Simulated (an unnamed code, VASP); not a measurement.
# One calculation of Ni, two programs

Contents of INCAR:

```
PREC     = Accurate       # precision mode
ENCUT    = 600            # plane-wave cutoff, eV
EDIFF    = 1E-6           # SCF threshold, eV
ISMEAR   = 1              # smearing method
SIGMA    = 0.1            # smearing width, eV
LREAL    = F              # projectors in reciprocal space
LASPH    = T              # aspherical terms in the spheres
NELM     = 200            # most SCF steps
ALGO     = Normal         # electronic algorithm
ISIF     = 2              # what is computed and relaxed
LWAVE    = F              # write WAVECAR
LCHARG   = T              # write CHGCAR
ISPIN    = 2              # spin polarisation
MAGMOM   = 1.5            # initial moments
LORBIT   = 11             # projections on sites
LMAXMIX  = 4              # l up to which the mixer works
GGA      = PE             # functional
LELF     = T              # ELF
LVHAR    = T            
NBANDS   = 15             # bands
GGA_COMPAT= F
```

KPOINTS

```
Automatic mesh
0
Gamma
  15 15 15
```

Contents of POSCAR:

```
Ni
1.0
    0.0000000000      1.7619350000      1.7619350000
    1.7619350000      0.0000000000      1.7619350000
    1.7619350000      1.7619350000      0.0000000000
Ni
1
Direct
    0.0000000000      0.0000000000      0.0000000000
```

Input for the unnamed code:

```yaml
crystal:
  lattice:
    - [0.0, 1.761935, 1.761935]
    - [1.761935, 0.0, 1.761935]
    - [1.761935, 1.761935, 0.0]
  atoms:
    - { symbol: Ni, position: [0.0, 0.0, 0.0] }
kpoints:
  mp_grid:
    grid: [15, 15, 15]
hamiltonian:
  xc: pbe
magnetization:
  spin_polarized: true
  per_species:
    Ni: 1.5
scf:
  occupations:
    method: cold
    width: 0.1
```

Alike in both runs: task single point; functional PBE; k mesh 15 × 15 × 15; collinear spin.

|  | VASP | unnamed code |
| --- | --- | --- |
| version | VASP 6.6.1 | unnamed code |
| potentials or method | VASP PAW PBE potentials, release 64 (Ni), cutoff 600 eV | plane waves, PAW |
| occupations | methfessel-paxton of order 1, width 0.1 eV | cold, width 0.1 eV |
| valence electrons in the cell | 10 | 18 |

|  | VASP | unnamed code | unnamed code less VASP |
| --- | --- | --- | --- |
| net moment per atom (μB) | 0.65 | 0.66 | +0.014 |
| size of the moment on the site where the two differ most (μB) | 0.66 | 0.70 | +0.041 |

Site moments also hang on the region over which each program counts them. VASP's potentials hold 10 valence electrons a cell and the unnamed code's 18, so a difference there can come from the potentials and not from the codes. The unnamed code's warnings: stability check not made.
